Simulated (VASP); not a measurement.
Wanted: the native input for a VASP 6.6.1 run.

| Item | Value |
| --- | --- |
| Task | single point |
| Functional | PBE |
| Potentials or basis | VASP PAW PBE potentials, release 64 (Bi_d) |
| Cutoff | 520 eV |
| k mesh | 11 × 11 × 11 |
| Occupations | fermi-dirac, width 0.05 eV |
| Spin | no spin polarisation |
| Dipole correction | no |
| Further INCAR settings | ALGO = Normal; EDIFF = 1e-06; NBANDS = 22 |

The structure of Bi lies in POSCAR:

```
Bi
1.0
    1.4373927235     -0.8298790759      4.6368178552
    0.0000000000      1.6597581517      4.6368178552
   -1.4373927235     -0.8298790759      4.6368178552
Bi
2
Direct
    0.2500000041      0.2500000041      0.2500000041
   -0.2500000041     -0.2500000041     -0.2500000041
```

The input as run:

INCAR

```
  PREC = Accurate
  ENCUT = 520
  EDIFF = 1E-6
  ISMEAR = -1
  SIGMA = 0.05
  LREAL = False
  LASPH = True
  NELM = 100
  ALGO = Normal
  ISIF = 2
  LWAVE = False
  LCHARG = False
  GGA = PE
  NBANDS = 22
```

KPOINTS

```
regular mesh
0
Gamma
  11 11 11
```

Potentials or basis: VASP PAW PBE potentials, release 64 (Bi_d).

The run is started by

```sh
$ cat potpaw_PBE.64/Bi_d/POTCAR > POTCAR
$ mpirun -np 1 vasp_std > vasp.out
```

Results of the run:

The pressure is 152.5 GPa. The band gap on the k mesh is zero (bands 15 and 16 overlap by 11.74 eV).

Caveat: the cell stands under pressure; spin-orbit coupling is left out, which moves the levels of the heavy elements.

Run time: 5.3 min on 1 thread of AMD EPYC 7R13, on a shared host, peak memory 0.28 GiB.
